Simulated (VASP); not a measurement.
Cu: single point with PBEsol

Crystal: Cu.

```
Cu
1.0
     2.63546    0.00000    0.00000
    -1.31773    2.28238    0.00000
     0.00000    0.00000    4.11257
Cu
2
Direct
  0.33333 0.66667 0.25000
  0.66667 0.33333 0.75000
```

This cell differs from its parent crystal: strain +0.040 along x and y, +0.000 along z.

- Program: VASP 6.6.1
- Task: single point
- Functional: PBEsol
- Potentials or basis: VASP PAW PBE potentials, release 64 (Cu)
- Cutoff: 520 eV
- k mesh: 24 × 24 × 12
- Occupations: gaussian, width 0.15 eV
- Spin: no spin polarisation
- Dipole correction: no
- Further INCAR settings: ALGO = Fast; EDIFF = 1e-06; NBANDS = 18

| Quantity | Value |
| --- | --- |
| Pressure | -11.0 GPa |
| Band gap on the k mesh | zero (bands 11 and 12 overlap by 5.57 eV) |

Stress tensor (GPa, compression positive):
```
-13.27   0.00   0.00
  0.00 -13.27   0.00
  0.00   0.00  -6.55
```

Levels at points of the mesh, in eV from the Fermi level:
| k point | band 7 | band 8 | band 9 | band 10 | band 11 | band 12 | band 13 | band 14 | band 15 | band 16 |
| --- | --- | --- | --- | --- | --- | --- | --- | --- | --- | --- |
| (0.00, 0.00, 0.00) | -2.60 | -2.48 | -2.48 | -1.66 | -1.66 | -0.48 | 4.14 | 20.04 | 20.04 | 20.37 |
| (0.50, 0.00, 0.00) | -2.51 | -1.66 | -1.54 | -1.49 | -0.10 | 1.28 | 7.72 | 8.21 | 10.61 | 10.86 |
| (0.00, 0.00, 0.50) | -2.91 | -2.91 | -1.87 | -1.87 | -1.87 | -1.87 | 13.21 | 13.21 | 21.07 | 21.07 |
| (0.50, 0.00, 0.50) | -1.83 | -1.83 | -1.58 | -1.58 | 0.47 | 0.47 | 4.47 | 4.47 | 15.11 | 15.11 |

Run time: 5 min on 1 thread of Intel Xeon 8259CL (shared host), peak memory 0.23 GiB.

Caveat: the cell differs from its parent crystal (strain +0.040 along x and y, +0.000 along z); the stress differs along the axes, from -13 to -7 GPa; the PAW data sets were made with another functional, which shifts forces and pressure a little.
